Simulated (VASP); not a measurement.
Set up this calculation in VASP 6.6.1, as the native input.

* Task: single point
* Functional: PBE
* Dispersion: D3(BJ)
* Potentials or basis: VASP PAW PBE potentials, release 64 (Al, N)
* Cutoff: 520 eV
* k mesh: 9 × 9 × 1
* Occupations: gaussian, width 0.05 eV
* Spin: no spin polarisation
* Dipole correction: yes
* Further INCAR settings: ALGO = Normal; EDIFF = 1e-06; NBANDS = 16; NELMDL = -8

The structure of AlN lies in POSCAR:

```
AlN
1.0
    3.1210849907      0.0000000000      0.0000000000
   -1.5605424954      2.7029388893      0.0000000000
    0.0000000000      0.0000000000     17.5000000000
Al N
2 2
Direct
    0.3333333333      0.6666666667      0.2571428571
    0.7777777778      0.2222222222      0.5028571429
    0.6666666667      0.3333333333      0.2571428571
    0.4444444444      0.5555555556      0.5028571429
```

These files were run (other wordings do the same):

INCAR

```
PREC     = Accurate       # precision mode
ENCUT    = 520            # plane-wave cutoff, eV
EDIFF    = 1E-6           # SCF threshold, eV
ISMEAR   = 0              # smearing method
SIGMA    = 0.05           # smearing width, eV
LREAL    = False          # projectors in reciprocal space
LASPH    = True           # aspherical terms in the spheres
NELM     = 120            # most SCF steps
ALGO     = Normal         # electronic algorithm
ISIF     = 2              # what is computed and relaxed
LWAVE    = False          # write WAVECAR
LCHARG   = False          # write CHGCAR
LDIPOL   = True         
IDIPOL   = 3            
DIPOL    = 0.5 0.5 0.380
GGA      = PE             # functional
IVDW     = 12             # dispersion correction
NBANDS   = 16             # bands
GGA_COMPAT= False        
NELMDL   = -8
```

KPOINTS

```
regular mesh
0
Gamma
  9 9 1
```

Potentials or basis: VASP PAW PBE potentials, release 64 (Al, N).

Launch:

```sh
$ cat potpaw_PBE.64/Al/POTCAR potpaw_PBE.64/N/POTCAR > POTCAR
$ mpirun -np 1 vasp_std > vasp.out
```

It gave:

```json
{
  "Largest force": "0.105 eV/Å",
  "Band gap on the k mesh": "2.51 eV, indirect (least direct gap 3.25 eV)",
  "Dispersion energy per atom": "-0.118 eV"
}
```

It took 53 s on 1 thread of Intel(R) Xeon(R) 6975P-C (Granite Rapids) (shared host), peak memory 0.28 GiB.
